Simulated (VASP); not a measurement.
# ScPd (R3m) in VASP: a series of runs

ScPd is run at these levels: LDA; tasks: single point.

Program: VASP 6.6.1. These are calculated values, not measurements. Logs are shortened: lines on timing, memory, paths and dates and some standing lists are left out, and cuts for length are marked.

### 1 The cell of the first run

It takes space group R3m (No. 160, trigonal). The conventional cell has a = 4.643 Å, b = 4.643 Å, c = 5.686 Å, α = 90.00°, β = 90.00°, γ = 120.00°. Within 3.5 Å of Sc (site symmetry 3m) lie 8 Pd at 2.67 to 3.01 Å and 6 Sc at 3.28 Å. Within 3.5 Å of Pd (site symmetry 3m) lie 8 Sc at 2.67 to 3.01 Å and 6 Pd at 3.28 Å.

### 2 Single point, LDA (shortest bond scaled by 0.94)

INCAR reads:

```
ALGO = Normal
EDIFF = 1E-7
ENCUT = 520
ISIF = 2
ISMEAR = -1
LASPH = True
LCHARG = False
LREAL = False
LWAVE = False
NBANDS = 18
NELM = 100
PREC = Accurate
SIGMA = 0.05
```

KPOINTS reads:

```
k-points
0
Gamma
  9 9 9
```

POSCAR reads:

```
ScPd
1.0
    3.2830000000      0.0000000000      0.0000000000
    0.0000000000      3.2830000000      0.0000000000
    0.0000000000      0.0000000000      3.2830000000
Sc Pd
1 1
Direct
    0.4850000000      0.4850000000      0.4850000000
    0.0150000000      0.0150000000      0.0150000000
```

Potentials or basis: VASP PAW LDA potentials, release 64 (Sc_sv, Pd).

On the command line:

```
> cat potpaw_LDA.64/Sc_sv/POTCAR potpaw_LDA.64/Pd/POTCAR > POTCAR
> mpirun -np 1 vasp_std > vasp.out
```

OUTCAR:

```text
EDIFF = 1E-7
   ENCUT = 520
   ISIF = 2
   ISMEAR = -1
   LASPH = True
   LREAL = False
   NELM = 100
   PREC = Accurate

 ion  position               nearest neighbor table
   1  0.485  0.485  0.485-   2 2.67   2 2.79   2 2.79   2 2.79   2 2.90   2 2.90   2 2.90   2 3.01

   2  0.015  0.015  0.015-   1 2.67   1 2.79   1 2.79   1 2.79   1 2.90   1 2.90   1 2.90   1 3.01

  LATTYP: Found a simple cubic cell.
 ALAT       =     3.2830000000

  Lattice vectors:

 A1 = (   3.2830000000,   0.0000000000,   0.0000000000)
 A2 = (   0.0000000000,   3.2830000000,   0.0000000000)
 A3 = (   0.0000000000,   0.0000000000,   3.2830000000)

Analysis of symmetry for initial positions (statically):
=====================================================================
 Subroutine PRICEL returns:
 Original cell was already a primitive cell.

 Routine SETGRP: Setting up the symmetry group for a
 simple cubic supercell.

 Subroutine GETGRP returns: Found  6 space group operations
 (whereof  6 operations were pure point group operations)
 out of a pool of 48 trial point group operations.

The static configuration has the point symmetry C_3v.

Analysis of symmetry for dynamics (positions and initial velocities):
=====================================================================
 Subroutine PRICEL returns:
 Original cell was already a primitive cell.

 Routine SETGRP: Setting up the symmetry group for a
 simple cubic supercell.

 Subroutine GETGRP returns: Found  6 space group operations
 (whereof  6 operations were pure point group operations)
 out of a pool of 48 trial point group operations.

The dynamic configuration has the point symmetry C_3v.

 Subroutine INISYM returns: Found  6 space group operations
 (whereof  6 operations are pure point group operations),
 and found     1 'primitive' translations

----------------------------------------------------------------------------------------

                                     Primitive cell

  volume of cell :      35.3845

  direct lattice vectors                    reciprocal lattice vectors
     3.283000000  0.000000000  0.000000000     0.304599452  0.000000000  0.000000000
     0.000000000  3.283000000  0.000000000     0.000000000  0.304599452  0.000000000
     0.000000000  0.000000000  3.283000000     0.000000000  0.000000000  0.304599452

  length of vectors
     3.283000000  3.283000000  3.283000000     0.304599452  0.304599452  0.304599452

  position of ions in fractional coordinates (direct lattice)
     0.485000000  0.485000000  0.485000000
     0.015000000  0.015000000  0.015000000

  ion indices of the primitive-cell ions
   primitive index   ion index
                 1           1
                 2           2

----------------------------------------------------------------------------------------

 KPOINTS: k-points

Automatic generation of k-mesh.
 Grid dimensions read from file:
 generate k-points for:    9    9    9

 Generating k-lattice:

  Cartesian coordinates                     Fractional coordinates (reciprocal lattice)
     0.033844384  0.000000000  0.000000000     0.111111111  0.000000000  0.000000000
     0.000000000  0.033844384  0.000000000     0.000000000  0.111111111  0.000000000
     0.000000000  0.000000000  0.033844384     0.000000000  0.000000000  0.111111111

  Length of vectors
     0.033844384  0.033844384  0.033844384

  Shift w.r.t. Gamma in fractional coordinates (k-lattice)
     0.000000000  0.000000000  0.000000000

 Subroutine IBZKPT returns following result:
 ===========================================

 Found     85 irreducible k-points:

 Following reciprocal coordinates:
            Coordinates               Weight
  0.000000  0.000000  0.000000      1.000000
  0.111111  0.000000  0.000000      6.000000
  0.222222  0.000000  0.000000      6.000000
  0.333333  0.000000  0.000000      6.000000
  0.444444  0.000000  0.000000      6.000000
  0.111111  0.111111  0.000000      6.000000
[... 16 lines left out ...]
 -0.333333  0.444444  0.000000     12.000000
  0.444444  0.444444  0.000000      6.000000
 [... further k-points ...]
   k-points           NKPTS =     85   k-points in BZ     NKDIM =     85   number of bands    NBANDS=     18
   number of dos      NEDOS =    301   number of ions     NIONS =      2
   total plane-waves  NPLWV =  13824
   dimension x,y,z NGX =    24 NGY =   24 NGZ =   24
   dimension x,y,z NGXF=    48 NGYF=   48 NGZF=   48
   ions per type =               1   1
   NGX,Y,Z   is equivalent  to a cutoff of  12.15, 12.15, 12.15 a.u.
   NGXF,Y,Z  is equivalent  to a cutoff of  24.31, 24.31, 24.31 a.u.
 SYSTEM =  unknown system
   PREC   = accura    normal or accurate (medium, high low for compatibility)
   ISTART =      0    job   : 0-new  1-cont  2-samecut
   ICHARG =      2    charge: 1-file 2-atom 10-const
   ISPIN  =      1    spin polarized calculation?
   LNONCOLLINEAR =      F non collinear calculations
   LSORBIT =      F    spin-orbit coupling
   LASPH  =      T    aspherical Exc in radial PAW
   ENCUT  =  520.0 eV  38.22 Ry    6.18 a.u.   6.10  6.10  6.10*2*pi/ulx,y,z
   NELM   =    100;   NELMIN=  2; NELMDL= -5     # of ELM steps
   EDIFF  = 0.1E-06   stopping-criterion for ELM
   LREAL  =      F    real-space projection
   EDIFFG = 0.1E-05   stopping-criterion for IOM
   NSW    =      0    number of steps for IOM
   IBRION =     -1    ionic relax: 0-MD 1-quasi-New 2-CG
   NFREE  =      0    steps in history (QN), initial steepest desc. (CG)
   ISIF   =      2    stress and relaxation
   ISYM   =      2    0-nonsym 1-usesym 2-fastsym
   POTIM  = 0.5000    time-step for ionic-motion
   TEBEG  =    0.0;   TEEND  =   0.0 temperature during run
   PSTRESS=    0.0 pullay stress
   NELECT =      21.0000    total number of electrons
   NUPDOWN=      -1.0000    fix difference up-down
   EMIN   =  10.00;   EMAX   =-10.00  energy-range for DOS
   EFERMI =   0.00;   METHOD = LEGACY
   ISMEAR =    -1;   SIGMA  =   0.05  broadening in eV -4-tet -1-fermi 0-gaus
   EFERMI_NEDOS =   21; number of points for ismear=-14 and -15
   IALGO  =     38    algorithm
   IMIX   =      4    mixing-type and parameters
     AMIX     =   0.40;   BMIX     =  1.00
     AMIX_MAG =   1.60;   BMIX_MAG =  1.00
  volume/ion in A,a.u.               =      17.69       119.39
  Fermi-wavevector in a.u.,A,eV,Ry     =   1.375763  2.599816 25.752082  1.892725
  Thomas-Fermi vector in A             =   2.501069
   LORBIT       =      0    0 simple, 1 ext, 2 COOP (PROOUT), +10 PAW based schemes
   GGA     = CA    functional components
   LHFCALC =     F    Hartree Fock is set to
   AEXX    =    0.0000 exact exchange contribution
   IVDW    =     0    specifies the selected vdW correction
   LEPSILON=     F    determine dielectric tensor
   LRPA    =     F    only Hartree local field effects (RPA)
 non-spin polarized calculation
  energy-cutoff  :      520.00
  volume of cell :       35.38
 maximum number of plane-waves:       963
   NGX = 13   NGY = 13   NGZ = 13

 number of electron      21.0000001 magnetization

 Free energy of the ion-electron system (eV)
  ---------------------------------------------------
  ext. energy  EPLUGINS =         0.00000000
  ---------------------------------------------------
  free energy    TOTEN  =       -14.99041276 eV

  energy without entropy =      -14.97980987  energy(sigma->0) =      -14.98511132

 E-fermi :   7.1399     XC(G=0): -12.0123

 val. band max:        7.1249718365   @ k =   0.4444   0.3333   0.0000
 cond. band min:       7.1419247145   @ k =  -0.2222   0.4444   0.4444
 fundamental gap:      0.0169528780
 Fermi energy:         7.1398683606

 k-point     1 :       0.0000    0.0000    0.0000
  band No.  band energies     occupation
      1     -42.0246      2.00000
      2     -20.8955      2.00000
      3     -20.8934      2.00000
      4     -20.8934      2.00000
      5       0.4584      2.00000
      6       2.4912      2.00000
[... 10 lines left out ...]
     17      14.9060      0.00000
     18      14.9060      0.00000

 k-point     2 :       0.1111    0.0000    0.0000
  band No.  band energies     occupation
      1     -42.0220      2.00000
      2     -20.9213      2.00000
      3     -20.8932      2.00000
      4     -20.8917      2.00000
      5       0.6713      2.00000
      6       2.5563      2.00000
[... 10 lines left out ...]
     17      15.4560      0.00000
     18      15.4757      0.00000

 k-point     3 :       0.2222    0.0000    0.0000
  band No.  band energies     occupation
      1     -42.0156      2.00000
      2     -20.9893      2.00000
      3     -20.8893      2.00000
      4     -20.8875      2.00000
      5       1.2706      2.00000
      6       2.7332      2.00000
[... 10 lines left out ...]
     17      16.7920      0.00000
     18      16.8592      0.00000

 k-point     4 :       0.3333    0.0000    0.0000
  band No.  band energies     occupation
      1     -42.0083      2.00000
      2     -21.0656      2.00000
      3     -20.8848      2.00000
      4     -20.8827      2.00000
      5       2.0901      2.00000
      6       2.9630      2.00000
[... 10 lines left out ...]
     17      18.5101      0.00000
     18      18.6072      0.00000

 k-point     5 :       0.4444    0.0000    0.0000
  band No.  band energies     occupation
      1     -42.0035      2.00000
      2     -21.1149      2.00000
      3     -20.8818      2.00000
      4     -20.8795      2.00000
      5       2.6884      2.00000
      6       3.1390      2.00000
[... 10 lines left out ...]
     17      20.2288      0.00000
     18      20.3056      0.00000

 k-point     6 :       0.1111    0.1111    0.0000
  band No.  band energies     occupation
      1     -42.0195      2.00000
      2     -20.9227      2.00000
      3     -20.9159      2.00000
      4     -20.8908      2.00000
      5       0.8761      2.00000
      6       2.6405      2.00000
[... 10 lines left out ...]
     17      14.7785      0.00000
     18      15.9360      0.00000

 k-point     7 :      -0.1111    0.1111    0.0000
  band No.  band energies     occupation
      1     -42.0196      2.00000
      2     -20.9212      2.00000
      3     -20.9173      2.00000
      4     -20.8907      2.00000
      5       0.8766      2.00000
      6       2.6398      2.00000
[... 10 lines left out ...]
     17      14.7525      0.00000
     18      15.9310      0.00000

 k-point     8 :       0.2222    0.1111    0.0000
  band No.  band energies     occupation
      1     -42.0132      2.00000
      2     -20.9867      2.00000
      3     -20.9140      2.00000
      4     -20.8864      2.00000
      5       1.4461      2.00000
      6       2.8121      2.00000
[... 10 lines left out ...]
     17      15.8406      0.00000
     18      17.1356      0.00000
[... 229 lines left out ...]
     17      16.6122      0.00000
     18      18.3158      0.00000

 k-point    20 :       0.3333    0.3333    0.0000
  band No.  band energies     occupation
      1     -41.9937      2.00000
      2     -21.0465      2.00000
      3     -21.0356      2.00000
      4     -20.8688      2.00000
      5       2.5026      2.00000
      6       2.8979      2.00000
[... 10 lines left out ...]
     17      14.8637      0.00000
     18      18.0127      0.00000

 k-point    21 :      -0.3333    0.3333    0.0000
  band No.  band energies     occupation
      1     -41.9938      2.00000
      2     -21.0450      2.00000
      3     -21.0370      2.00000
      4     -20.8688      2.00000
      5       2.5192      2.00000
      6       2.8593      2.00000
[... 10 lines left out ...]
     17      14.7978      0.00000
     18      18.0604      0.00000

 k-point    22 :       0.4444    0.3333    0.0000
  band No.  band energies     occupation
      1     -41.9895      2.00000
      2     -21.0865      2.00000
      3     -21.0337      2.00000
      4     -20.8644      2.00000
      5       2.5671      2.00000
      6       2.7250      2.00000
[... 10 lines left out ...]
     17      15.3403      0.00000
     18      16.6244      0.00000

 k-point    23 :      -0.3333    0.4444    0.0000
  band No.  band energies     occupation
      1     -41.9895      2.00000
      2     -21.0863      2.00000
      3     -21.0337      2.00000
      4     -20.8644      2.00000
      5       2.5868      2.00000
      6       2.6973      2.00000
[... 10 lines left out ...]
     17      15.2872      0.00000
     18      16.6706      0.00000

 k-point    24 :       0.4444    0.4444    0.0000
  band No.  band energies     occupation
      1     -41.9853      2.00000
      2     -21.0795      2.00000
      3     -21.0764      2.00000
      4     -20.8597      2.00000
      5       2.4315      2.00000
      6       2.5908      2.00000
[... 10 lines left out ...]
     17      14.8638      0.00000
     18      15.5657      0.00000

 [... further k-points ...]

------------------------ aborting loop because EDIFF is reached ----------------------------------------

  FORCE on cell =-STRESS in cart. coord.  units (eV):
  Direction    XX          YY          ZZ          XY          YZ          ZX
  --------------------------------------------------------------------------------------
  -------------------------------------------------------------------------------------
  Total       -0.9986974     -0.9986974     -0.9986974      0.0830228      0.0830228      0.0830228
  in kB      -45.2201345    -45.2201345    -45.2201345      3.7591992      3.7591992      3.7591992
  external PRESSURE =     -45.2201345 kB  Pullay stress =       0.0000000 kB

 VOLUME and BASIS-vectors are now :
 -----------------------------------------------------------------------------
  energy-cutoff  :      520.00
  volume of cell :       35.38
      direct lattice vectors                 reciprocal lattice vectors
     3.283000000  0.000000000  0.000000000     0.304599452  0.000000000  0.000000000
     0.000000000  3.283000000  0.000000000     0.000000000  0.304599452  0.000000000
     0.000000000  0.000000000  3.283000000     0.000000000  0.000000000  0.304599452

 POSITION                                       TOTAL-FORCE (eV/Angst)
 -----------------------------------------------------------------------------------
      1.59225      1.59225      1.59225         0.275937      0.275937      0.275937
      0.04925      0.04925      0.04925        -0.275937     -0.275937     -0.275937
 -----------------------------------------------------------------------------------
    total drift:                                0.000206      0.000206      0.000205

  FREE ENERGIE OF THE ION-ELECTRON SYSTEM (eV)
  ---------------------------------------------------
  free  energy   TOTEN  =       -14.9904127609 eV

  energy  without entropy=      -14.9798098744  energy(sigma->0) =      -14.98511132
```

Wall time 25 s (1 thread of Intel Xeon Platinum 8259CL at 2.50GHz (Skylake/Cascade Lake), shared host); peak memory 0.17 GiB.

Results:

```yaml
Free_energy: -14.9904 eV
Pressure: -4.5 GPa
Largest_force: 0.478 eV/Å
Band_gap_on_the_k_mesh: zero (an odd number of electrons rules out a gap without spin polarisation)
```

Forces in eV/Å, atoms in the order of the input:
```
Sc   0.276  0.276  0.276
Pd  -0.276 -0.276 -0.276
```

Stress tensor (GPa, compression positive):
```
-4.52  0.38  0.38
 0.38 -4.52  0.38
 0.38  0.38 -4.52
```

Levels at points of the mesh, in eV from the Fermi level:
```csv
k point,band 8,band 9,band 10,band 11,band 12,band 13
"(0.00, 0.00, 0.00)",-2.86,-2.80,-2.80,1.15,1.15,3.26
```

Caveat: the cell differs from its parent crystal (shortest bond scaled by 0.94); the cell stands under tension.

### 3 Single point, LDA (shortest bond scaled by 0.76)

INCAR reads:

```
PREC = Accurate
ENCUT = 520
EDIFF = 1E-6
ISMEAR = -1
SIGMA = 0.05
LREAL = False
LASPH = True
NELM = 100
ALGO = Normal
ISIF = 2
LWAVE = False
LCHARG = True
GGA = CA
LELF = True
LVHAR = True
NBANDS = 18
```

KPOINTS reads:

```
Automatic mesh
0
Gamma
  9 9 9
```

POSCAR reads:

```
ScPd
1.0
    3.2830000000      0.0000000000      0.0000000000
    0.0000000000      3.2830000000      0.0000000000
    0.0000000000      0.0000000000      3.2830000000
Sc Pd
1 1
Direct
    0.4400000000      0.4400000000      0.4400000000
    0.0600000000      0.0600000000      0.0600000000
```

Potentials or basis: VASP PAW LDA potentials, release 64 (Sc_sv, Pd).

On the command line:

```
> cat potpaw_LDA.64/Sc_sv/POTCAR potpaw_LDA.64/Pd/POTCAR > POTCAR
> mpirun -np 1 vasp_std > vasp.out
```

OUTCAR:

```text
PREC = Accurate
   ENCUT = 520
   EDIFF = 1E-6
   ISMEAR = -1
   LREAL = False
   LASPH = True
   NELM = 100
   ISIF = 2
   GGA = CA

 ion  position               nearest neighbor table
   1  0.440  0.440  0.440-   2 2.16   2 2.69   2 2.69   2 2.69   2 3.14   2 3.14   2 3.14
   2  0.060  0.060  0.060-   1 2.16   1 2.69   1 2.69   1 2.69   1 3.14   1 3.14   1 3.14

  LATTYP: Found a simple cubic cell.
 ALAT       =     3.2830000000

  Lattice vectors:

[... 688 lines left out ...]
 [... further k-points ...]

------------------------ aborting loop because EDIFF is reached ----------------------------------------

  FORCE on cell =-STRESS in cart. coord.  units (eV):
  Direction    XX          YY          ZZ          XY          YZ          ZX
  --------------------------------------------------------------------------------------
  -------------------------------------------------------------------------------------
  Total        2.6696578      2.6696578      2.6696578      1.9881255      1.9881255      1.9881255
  in kB      120.8797416    120.8797416    120.8797416     90.0205640     90.0205640     90.0205640
  external PRESSURE =     120.8797416 kB  Pullay stress =       0.0000000 kB

 VOLUME and BASIS-vectors are now :
 -----------------------------------------------------------------------------
  energy-cutoff  :      520.00
  volume of cell :       35.38
      direct lattice vectors                 reciprocal lattice vectors
     3.283000000  0.000000000  0.000000000     0.304599452  0.000000000  0.000000000
     0.000000000  3.283000000  0.000000000     0.000000000  0.304599452  0.000000000
     0.000000000  0.000000000  3.283000000     0.000000000  0.000000000  0.304599452

 POSITION                                       TOTAL-FORCE (eV/Angst)
 -----------------------------------------------------------------------------------
      1.44452      1.44452      1.44452         2.542016      2.542016      2.542016
      0.19698      0.19698      0.19698        -2.542016     -2.542016     -2.542016
 -----------------------------------------------------------------------------------
    total drift:                                0.000761      0.000761      0.000760

  FREE ENERGIE OF THE ION-ELECTRON SYSTEM (eV)
  ---------------------------------------------------
  free  energy   TOTEN  =       -13.9993569845 eV

  energy  without entropy=      -13.9868123654  energy(sigma->0) =      -13.99308467
```

Run time: 24 s. Hardware: 1 thread of Intel Xeon Platinum 8259CL at 2.50GHz (Skylake/Cascade Lake), shared host; peak memory 0.17 GiB.

Results:

* Free energy: -13.9994 eV
* Pressure: 12.1 GPa
* Largest force: 4.403 eV/Å
* Band gap on the k mesh: zero (an odd number of electrons rules out a gap without spin polarisation)

Forces on the atoms (eV/Å):
```
Sc   2.542  2.542  2.542
Pd  -2.542 -2.542 -2.542
```

Caveat: the cell differs from its parent crystal (shortest bond scaled by 0.76); the cell stands under pressure; forces of over 1 eV/Å act on the atoms, so gaps and moduli don't describe the material at rest.

(Continued in part 2 of 2.)
